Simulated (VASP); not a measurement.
Write the native input for VASP 6.6.1 that does the following.

| Item | Value |
| --- | --- |
| Task | single point |
| Functional | PBE |
| Potentials or basis | VASP PAW PBE potentials, release 64 (Li_sv, Sn_d) |
| Cutoff | 520 eV |
| k mesh | 6 × 6 × 6 |
| Occupations | gaussian, width 0.1 eV |
| Spin | no spin polarisation |
| Dipole correction | no |
| Further INCAR settings | ALGO = Fast; EDIFF = 1e-07; NBANDS = 22 |

The structure of LiSn2 lies in POSCAR:

```
LiSn2
1.0
    5.2191955267      0.0000000000      0.0000000000
   -2.6095977634      4.5199559135      0.0000000000
    0.0000000000      0.0000000000      3.1460790000
Li Sn
1 2
Direct
    0.0000000000      0.0000000000      0.5000000000
    0.3333333333      0.6666666667      0.0000000000
    0.6666666667      0.3333333333      0.0000000000
```

The cell was generated, and may not be a known phase.

These files were run (other wordings do the same):

INCAR

```
PREC = Accurate
ENCUT = 520
EDIFF = 1E-7
ISMEAR = 0
SIGMA = 0.1
LREAL = F
LASPH = T
NELM = 100
ALGO = Fast
ISIF = 2
LWAVE = F
LCHARG = F
GGA = PE
NBANDS = 22
```

KPOINTS

```
Automatic mesh
0
Gamma
  6 6 6
```

Potentials or basis: VASP PAW PBE potentials, release 64 (Li_sv, Sn_d).

Command:

```sh
$ cat potpaw_PBE.64/Li_sv/POTCAR potpaw_PBE.64/Sn_d/POTCAR > POTCAR
$ mpirun -np 1 vasp_std > vasp.out
```

Results of the run:

| Item | Value |
| --- | --- |
| Band gap on the k mesh | zero (an odd number of electrons rules out a gap without spin polarisation) |

Caveat: spin-orbit coupling is left out, which moves the levels of the heavy elements.

It took 66 s on 1 thread of Intel(R) Xeon(R) 6975P-C (Granite Rapids) (shared host), peak memory 0.2 GiB.
